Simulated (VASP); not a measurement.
# TaN (Fm-3m) in VASP: single point with PBE

Aim: the single point of TaN with PBE.

Everything below comes from runs of VASP 6.6.1. Logs are shortened: lines on timing, memory, paths and dates and some standing lists are left out, and cuts for length are marked.

## (1) The cell of the first run

It takes space group Fm-3m (No. 225, cubic). The conventional cell has a = 4.416 Å, b = 4.416 Å, c = 4.416 Å, α = 90.00°, β = 90.00°, γ = 90.00°. Ta (site symmetry m-3m) has 6 N at 2.21 Å within 2.9 Å. N (site symmetry m-3m) has 6 Ta at 2.21 Å within 2.9 Å.

## (2) Single point, PBE

Input file INCAR:

```
SYSTEM = TaN
PREC = Accurate
ENCUT = 600
EDIFF = 1E-6
ISMEAR = 1
SIGMA = 0.1
LREAL = .False.
LASPH = .True.
NELM = 120
ALGO = Normal
ISIF = 2
LWAVE = .False.
LCHARG = .False.
GGA = PE
NBANDS = 15
GGA_COMPAT = .False.
```

Input file KPOINTS:

```
regular mesh
0
Gamma
  15 15 15
  0 0 0
```

Input file POSCAR:

```
TaN
1.0
    0.0000000000      2.2078654378      2.2078654378
    2.2078654378      0.0000000000      2.2078654378
    2.2078654378      2.2078654378      0.0000000000
Ta N
1 1
Direct
    0.5000000000      0.5000000000      0.5000000000
    0.0000000000      0.0000000000      0.0000000000
```

Potentials or basis: VASP PAW PBE potentials, release 64 (Ta_pv, N).

The run is started by

```bash
$ cat potpaw_PBE.64/Ta_pv/POTCAR potpaw_PBE.64/N/POTCAR > POTCAR
$ mpirun -np 1 vasp_std > vasp.out
```

OUTCAR:

```text
SYSTEM = TaN
   PREC = Accurate
   ENCUT = 600
   EDIFF = 1E-6
   ISMEAR = 1
   LREAL = .False.
   LASPH = .True.
   NELM = 120
   ISIF = 2
   GGA = PE

 ion  position               nearest neighbor table
   1  0.500  0.500  0.500-   2 2.21   2 2.21   2 2.21   2 2.21   2 2.21   2 2.21
   2  0.000  0.000  0.000-   1 2.21   1 2.21   1 2.21   1 2.21   1 2.21   1 2.21

  LATTYP: Found a face centered cubic cell.
 ALAT       =     4.4157308756

  Lattice vectors:

 A1 = (   0.0000000000,   2.2078654378,   2.2078654378)
 A2 = (   2.2078654378,   0.0000000000,   2.2078654378)
 A3 = (   2.2078654378,   2.2078654378,   0.0000000000)

Analysis of symmetry for initial positions (statically):
=====================================================================
 Subroutine PRICEL returns:
 Original cell was already a primitive cell.

 Routine SETGRP: Setting up the symmetry group for a
 face centered cubic supercell.

 Subroutine GETGRP returns: Found 48 space group operations
 (whereof 48 operations were pure point group operations)
 out of a pool of 48 trial point group operations.

The static configuration has the point symmetry O_h .

Analysis of symmetry for dynamics (positions and initial velocities):
=====================================================================
 Subroutine PRICEL returns:
 Original cell was already a primitive cell.

 Routine SETGRP: Setting up the symmetry group for a
 face centered cubic supercell.

 Subroutine GETGRP returns: Found 48 space group operations
 (whereof 48 operations were pure point group operations)
 out of a pool of 48 trial point group operations.

The dynamic configuration has the point symmetry O_h .

 Subroutine INISYM returns: Found 48 space group operations
 (whereof 48 operations are pure point group operations),
 and found     1 'primitive' translations

----------------------------------------------------------------------------------------

                                     Primitive cell

  volume of cell :      21.5252

  direct lattice vectors                    reciprocal lattice vectors
     0.000000000  2.207865438  2.207865438    -0.226463077  0.226463077  0.226463077
     2.207865438  0.000000000  2.207865438     0.226463077 -0.226463077  0.226463077
     2.207865438  2.207865438  0.000000000     0.226463077  0.226463077 -0.226463077

  length of vectors
     3.122393246  3.122393246  3.122393246     0.392245555  0.392245555  0.392245555

  position of ions in fractional coordinates (direct lattice)
     0.500000000  0.500000000  0.500000000
     0.000000000  0.000000000  0.000000000

  ion indices of the primitive-cell ions
   primitive index   ion index
                 1           1
                 2           2

----------------------------------------------------------------------------------------

 KPOINTS: regular mesh

Automatic generation of k-mesh.
 Grid dimensions read from file:
 generate k-points for:   15   15   15

 Generating k-lattice:

  Cartesian coordinates                     Fractional coordinates (reciprocal lattice)
    -0.015097538  0.015097538  0.015097538     0.066666667  0.000000000  0.000000000
     0.015097538 -0.015097538  0.015097538     0.000000000  0.066666667  0.000000000
     0.015097538  0.015097538 -0.015097538     0.000000000  0.000000000  0.066666667

  Length of vectors
     0.026149704  0.026149704  0.026149704

  Shift w.r.t. Gamma in fractional coordinates (k-lattice)
     0.000000000  0.000000000  0.000000000

 Subroutine IBZKPT returns following result:
 ===========================================

 Found    120 irreducible k-points:

 Following reciprocal coordinates:
            Coordinates               Weight
  0.000000  0.000000  0.000000      1.000000
  0.066667  0.000000  0.000000      8.000000
  0.133333  0.000000  0.000000      8.000000
  0.200000  0.000000  0.000000      8.000000
  0.266667  0.000000  0.000000      8.000000
  0.333333  0.000000  0.000000      8.000000
[... 16 lines left out ...]
  0.133333  0.133333  0.000000      6.000000
  0.200000  0.133333  0.000000     24.000000
 [... further k-points ...]
   k-points           NKPTS =    120   k-points in BZ     NKDIM =    120   number of bands    NBANDS=     15
   number of dos      NEDOS =    301   number of ions     NIONS =      2
   total plane-waves  NPLWV =  21952
   dimension x,y,z NGX =    28 NGY =   28 NGZ =   28
   dimension x,y,z NGXF=    56 NGYF=   56 NGZF=   56
   ions per type =               1   1
   NGX,Y,Z   is equivalent  to a cutoff of  14.91, 14.91, 14.91 a.u.
   NGXF,Y,Z  is equivalent  to a cutoff of  29.82, 29.82, 29.82 a.u.
 SYSTEM =  TaN
   PREC   = accura    normal or accurate (medium, high low for compatibility)
   ISTART =      0    job   : 0-new  1-cont  2-samecut
   ICHARG =      2    charge: 1-file 2-atom 10-const
   ISPIN  =      1    spin polarized calculation?
   LNONCOLLINEAR =      F non collinear calculations
   LSORBIT =      F    spin-orbit coupling
   LASPH  =      T    aspherical Exc in radial PAW
   ENCUT  =  600.0 eV  44.10 Ry    6.64 a.u.   6.24  6.24  6.24*2*pi/ulx,y,z
   NELM   =    120;   NELMIN=  2; NELMDL= -5     # of ELM steps
   EDIFF  = 0.1E-05   stopping-criterion for ELM
   LREAL  =      F    real-space projection
   EDIFFG = 0.1E-04   stopping-criterion for IOM
   NSW    =      0    number of steps for IOM
   IBRION =     -1    ionic relax: 0-MD 1-quasi-New 2-CG
   NFREE  =      0    steps in history (QN), initial steepest desc. (CG)
   ISIF   =      2    stress and relaxation
   ISYM   =      2    0-nonsym 1-usesym 2-fastsym
   POTIM  = 0.5000    time-step for ionic-motion
   TEBEG  =    0.0;   TEEND  =   0.0 temperature during run
   PSTRESS=    0.0 pullay stress
   NELECT =      16.0000    total number of electrons
   NUPDOWN=      -1.0000    fix difference up-down
   EMIN   =  10.00;   EMAX   =-10.00  energy-range for DOS
   EFERMI =   0.00;   METHOD = LEGACY
   ISMEAR =     1;   SIGMA  =   0.10  broadening in eV -4-tet -1-fermi 0-gaus
   EFERMI_NEDOS =   21; number of points for ismear=-14 and -15
   IALGO  =     38    algorithm
   IMIX   =      4    mixing-type and parameters
     AMIX     =   0.40;   BMIX     =  1.00
     AMIX_MAG =   1.60;   BMIX_MAG =  1.00
  volume/ion in A,a.u.               =      10.76        72.63
  Fermi-wavevector in a.u.,A,eV,Ry     =   1.482970  2.802406 29.921914  2.199199
  Thomas-Fermi vector in A             =   2.596689
   LORBIT       =      0    0 simple, 1 ext, 2 COOP (PROOUT), +10 PAW based schemes
   GGA     = PE    functional components
   LHFCALC =     F    Hartree Fock is set to
   AEXX    =    0.0000 exact exchange contribution
   IVDW    =     0    specifies the selected vdW correction
   LEPSILON=     F    determine dielectric tensor
   LRPA    =     F    only Hartree local field effects (RPA)
 non-spin polarized calculation
 Methfessel and Paxton  Order N= 1 SIGMA  =   0.10
  energy-cutoff  :      600.00
  volume of cell :       21.53
 maximum number of plane-waves:       745
 NGX is ok and might be reduce to    28

 number of electron      15.9999999 magnetization

 Free energy of the ion-electron system (eV)
  ---------------------------------------------------
  ext. energy  EPLUGINS =         0.00000000
  ---------------------------------------------------
  free energy    TOTEN  =       -21.83372517 eV

  energy without entropy =      -21.83415873  energy(sigma->0) =      -21.83386969

 E-fermi :   9.3966     XC(G=0): -13.3704

 val. band max:        9.3755809857   @ k =   0.2000   0.1333   0.0000
 cond. band min:       9.4353998664   @ k =   0.2000   0.1333   0.0000
 fundamental gap:      0.0598188806
 Fermi energy:         9.3965968497

 k-point     1 :       0.0000    0.0000    0.0000
  band No.  band energies     occupation
      1     -26.3960      2.00000
      2     -26.3960      2.00000
      3     -26.3960      2.00000
      4      -9.3548      2.00000
      5       5.6170      2.00000
      6       5.6170      2.00000
      7       5.6170      2.00000
      8       7.3346      2.00000
      9       7.3346      2.00000
     10       7.3346      2.00000
     11       9.4677      0.07298
     12       9.4677      0.07297
     13      10.8224     -0.00000
     14      18.8086      0.00000
     15      21.7401      0.00000

 k-point     2 :       0.0667    0.0000    0.0000
  band No.  band energies     occupation
      1     -26.4339      2.00000
      2     -26.3995      2.00000
      3     -26.3995      2.00000
      4      -9.2495      2.00000
      5       5.0506      2.00000
      6       5.2430      2.00000
      7       5.2430      2.00000
      8       7.5085      2.00000
      9       7.5085      2.00000
     10       7.5772      2.00000
     11       9.9019     -0.00000
     12       9.9019     -0.00000
     13      11.1552     -0.00000
     14      19.1376      0.00000
     15      21.7400      0.00000

 k-point     3 :       0.1333    0.0000    0.0000
  band No.  band energies     occupation
      1     -26.5394      2.00000
      2     -26.4093      2.00000
      3     -26.4093      2.00000
      4      -8.9465      2.00000
      5       3.9293      2.00000
      6       4.4896      2.00000
      7       4.4896      2.00000
      8       7.9117      2.00000
      9       7.9117      2.00000
     10       7.9236      2.00000
     11      10.9390     -0.00000
     12      10.9390     -0.00000
     13      11.9832      0.00000
     14      20.0353      0.00000
     15      21.7396      0.00000

 k-point     4 :       0.2000    0.0000    0.0000
  band No.  band energies     occupation
      1     -26.6911      2.00000
      2     -26.4237      2.00000
      3     -26.4237      2.00000
      4      -8.4826      2.00000
      5       2.6997      2.00000
      6       3.7094      2.00000
      7       3.7094      2.00000
      8       8.2891      2.00000
      9       8.4894      2.00000
     10       8.4894      2.00000
     11      12.2327      0.00000
     12      12.2327      0.00000
     13      12.9867      0.00000
     14      21.1754      0.00000
     15      21.7396      0.00000
[... 307 lines left out ...]
 k-point    22 :      -0.0667    0.0667    0.0000
  band No.  band energies     occupation
      1     -26.4858      2.00000
      2     -26.4200      2.00000
      3     -26.3985      2.00000
      4      -9.0807      2.00000
      5       4.2986      2.00000
      6       4.6566      2.00000
      7       5.0235      2.00000
      8       7.5302      2.00000
      9       7.7589      2.00000
     10       8.0960      2.00000
     11       9.9056     -0.00000
     12      10.8651     -0.00000
     13      11.7500      0.00000
     14      19.6565      0.00000
     15      21.7397      0.00000

 k-point    23 :       0.1333    0.1333    0.0000
  band No.  band energies     occupation
      1     -26.5301      2.00000
      2     -26.4413      2.00000
      3     -26.4413      2.00000
      4      -8.8497      2.00000
      5       3.0688      2.00000
      6       4.9073      2.00000
      7       4.9073      2.00000
      8       6.5705      2.00000
      9       8.9039      2.00000
     10       8.9039      2.00000
     11       9.7524     -0.00001
     12      10.7021     -0.00000
     13      13.4332      0.00000
     14      20.4468      0.00000
     15      21.7393      0.00000

 k-point    24 :       0.2000    0.1333    0.0000
  band No.  band energies     occupation
      1     -26.6274      2.00000
      2     -26.4634      2.00000
      3     -26.4550      2.00000
      4      -8.5553      2.00000
      5       2.3383      2.00000
      6       4.3902      2.00000
      7       4.5498      2.00000
      8       6.5500      2.00000
      9       9.3756      1.34714
     10       9.4354      0.39485
     11      10.3814     -0.00000
     12      11.2621     -0.00000
     13      14.5496      0.00000
     14      21.3857      0.00000
     15      21.7387      0.00000

 [... further k-points ...]

------------------------ aborting loop because EDIFF is reached ----------------------------------------

  FORCE on cell =-STRESS in cart. coord.  units (eV):
  Direction    XX          YY          ZZ          XY          YZ          ZX
  --------------------------------------------------------------------------------------
  -------------------------------------------------------------------------------------
  Total        0.1180453      0.1180453      0.1180453      0.0000000      0.0000000      0.0000000
  in kB        8.7864069      8.7864069      8.7864069      0.0000000      0.0000000      0.0000000
  external PRESSURE =       8.7864069 kB  Pullay stress =       0.0000000 kB

 VOLUME and BASIS-vectors are now :
 -----------------------------------------------------------------------------
  energy-cutoff  :      600.00
  volume of cell :       21.53
      direct lattice vectors                 reciprocal lattice vectors
     0.000000000  2.207865438  2.207865438    -0.226463077  0.226463077  0.226463077
     2.207865438  0.000000000  2.207865438     0.226463077 -0.226463077  0.226463077
     2.207865438  2.207865438  0.000000000     0.226463077  0.226463077 -0.226463077

 POSITION                                       TOTAL-FORCE (eV/Angst)
 -----------------------------------------------------------------------------------
      2.20787      2.20787      2.20787         0.000000      0.000000     -0.000000
      0.00000      0.00000      0.00000         0.000000     -0.000000      0.000000
 -----------------------------------------------------------------------------------
    total drift:                                0.000000      0.000000      0.000000

  FREE ENERGIE OF THE ION-ELECTRON SYSTEM (eV)
  ---------------------------------------------------
  free  energy   TOTEN  =       -21.8337251698 eV

  energy  without entropy=      -21.8341587315  energy(sigma->0) =      -21.83386969
```

Wall time 31 s (1 thread of Intel Xeon 8481C, shared host); peak memory 0.2 GiB.

What came out:

| Item | Value |
| --- | --- |
| Free energy | -21.8337 eV |
| Pressure | 0.9 GPa |
| Band gap on the k mesh | zero (bands 8 and 9 overlap by 3.85 eV) |

Caveat: spin-orbit coupling is left out, which moves the levels of the heavy elements.

The gap in the log of VASP goes by the Fermi energy; the results here count the filled bands.